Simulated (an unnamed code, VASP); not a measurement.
**One calculation of Mg3O2, two programs**

```xyz
5
Lattice="3.0504 0.0000 0.0000 -1.5252 2.6418 0.0000 0.0000 0.0000 7.4866" Properties=species:S:1:pos:R:3 pbc="T T T"
Mg    1.5252    0.8806    2.4708
Mg    0.0000    1.7612    5.0158
Mg    0.0000    0.0000    0.0000
O     0.0000    1.7612    1.2180
O     1.5252    0.8806    6.2686
```

Alike in both runs: task relaxation of cell and atoms; functional PBE; k mesh 12 × 12 × 4; occupations gaussian, width 0.1 eV; no spin polarisation.

|  | VASP | unnamed code |
| --- | --- | --- |
| version | VASP 6.6.1 | unnamed code |
| potentials or method | VASP PAW PBE potentials, release 64 (Mg, O) | scalar-relativistic, plane waves, PAW |
| plane-wave cutoff (eV) | 600 | 420 |
| valence electrons in the cell | 18 | 42 |

|  | VASP | unnamed code | unnamed code less VASP |
| --- | --- | --- | --- |
| gap on the k mesh at the Fermi level, each at its own relaxed structure (eV) | none | none | - |
| relaxed volume (Å³/atom) | 11.94 | 12.02 | +0.082 |
| relaxed length of the cell vector where the two differ most in proportion (Å) | 3.038 | 3.045 | +0.0072 |

A gap of «none» marks a metal or a gap that the smearing closes. VASP's potentials hold 18 valence electrons a cell and the unnamed code's 42, so a difference there can come from the potentials and not from the codes.

How long it took:

|  | VASP | unnamed code |
| --- | --- | --- |
| wall time | not given | 44 s |
| run on | 1 core | 1 thread |
| processor | Intel Xeon 8259CL | AMD EPYC (Zen 3) |
| launch command | `mpirun -np 1 vasp_std > vasp.out` | `dft run input.yaml --threads 1 --pin off --max-ram 2560MiB --backend cpu --events-out ev --progress --plain --runs-dir out` |

Each run was timed once on a shared host, so it is rough. The unnamed code's time covers its whole relaxation, of 5 steps. The unnamed code was a development build.
